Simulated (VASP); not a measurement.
Wanted: the native input for a VASP 6.6.1 run.

* Task: single point
* Functional: PBE
* Potentials or basis: VASP PAW PBE potentials, release 64 (Mn_pv, O)
* Cutoff: 520 eV
* k mesh: 23 × 23 × 23
* Occupations: fermi-dirac, width 0.0612256 eV
* Spin: no spin polarisation
* Dipole correction: no
* Further INCAR settings: ALGO = Normal; EDIFF = 1e-06; NBANDS = 16

The structure of MnO (rock salt type) lies in POSCAR:

```
MnO
1.0
    0.0000000000      2.0247301563      2.0247301563
    2.0247301563      0.0000000000      2.0247301563
    2.0247301563      2.0247301563      0.0000000000
Mn O
1 1
Direct
    0.0000000000      0.0000000000      0.0000000000
    0.5000000000      0.5000000000      0.5000000000
```

The input as run:

INCAR

```
  PREC = Accurate
  ENCUT = 520
  EDIFF = 1E-6
  ISMEAR = -1
  SIGMA = 0.06122561905347299
  LREAL = F
  LASPH = T
  NELM = 60
  ALGO = Normal
  ISIF = 2
  LWAVE = F
  LCHARG = F
  GGA = PE
  NBANDS = 16
```

KPOINTS

```
Automatic mesh
0
Gamma
  23 23 23
```

Potentials or basis: VASP PAW PBE potentials, release 64 (Mn_pv, O).

Command:

```console
$ cat potpaw_PBE.64/Mn_pv/POTCAR potpaw_PBE.64/O/POTCAR > POTCAR
$ mpirun -np 1 vasp_std > vasp.out
```

Results of the run:

The pressure is 12.1 GPa and the band gap on the k mesh is zero (an odd number of electrons rules out a gap without spin polarisation).

Caveat: the cell stands under pressure; an odd number of electrons without spin polarisation forces a metal; a magnetic or distorted state may lie lower; the run has no spin polarisation; semilocal functionals often make such compounds metallic where correlation or magnetic order opens a gap, which also shifts bond lengths.

Wall time 2.2 min on 1 thread of Intel Xeon 8259CL, with other jobs on the host, peak memory 0.22 GiB.
